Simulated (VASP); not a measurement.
Here is a VASP 6.6.1 calculation.

The input INCAR:

```
SYSTEM = TePt
ALGO = Normal
EDIFF = 1E-6
ENCUT = 520
GGA = PS
ISIF = 2
ISMEAR = -1
LASPH = .TRUE.
LCHARG = .FALSE.
LREAL = .FALSE.
LWAVE = .FALSE.
NBANDS = 24
NELM = 100
PREC = Accurate
SIGMA = 0.05
```

The input KPOINTS:

```
k-points
0
G
  8 8 8
  0 0 0
```

POSCAR

```
TePt
1.0
    1.9411146507      1.1207030661      6.5250558655
   -1.9411146507      1.1207030661      6.5250558655
    0.0000000000     -2.2414061323      6.5250558655
Pt Te
2 2
Direct
    0.1296666667      0.1296666667      0.1296666667
    0.8703333333      0.8703333333      0.8703333333
    0.4020000000      0.4020000000      0.4020000000
    0.5980000000      0.5980000000      0.5980000000
```

Potentials or basis: VASP PAW PBE potentials, release 64 (Pt, Te).

Run with:

```console
$ cat potpaw_PBE.64/Pt/POTCAR potpaw_PBE.64/Te/POTCAR > POTCAR
$ mpirun -np 1 vasp_std > vasp.out
```

Problem. What does it give for the pressure?

Solution. 9.0 GPa.

Problem. What does it give for the largest force?

Solution. 0.931 eV/Å.

Problem. Predict the band gap on the k mesh.

Solution. Zero (bands 16 and 17 overlap by 2.86 eV).

Forces in eV/Å, atoms in the order of the input:
```
Pt   0.000  0.000  0.222
Pt   0.000  0.000 -0.222
Te   0.000  0.000 -0.931
Te   0.000  0.000  0.931
```

Caveat: the cell stands under pressure; the PAW data sets were made with another functional, which shifts forces and pressure a little; spin-orbit coupling is left out, which moves the levels of the heavy elements.

Timing: the PBEsol single point behind this (4 atoms in its input) needed 5.1 min on one MPI rank of Intel Xeon Platinum 8488C (Sapphire Rapids). The host was shared with other jobs.
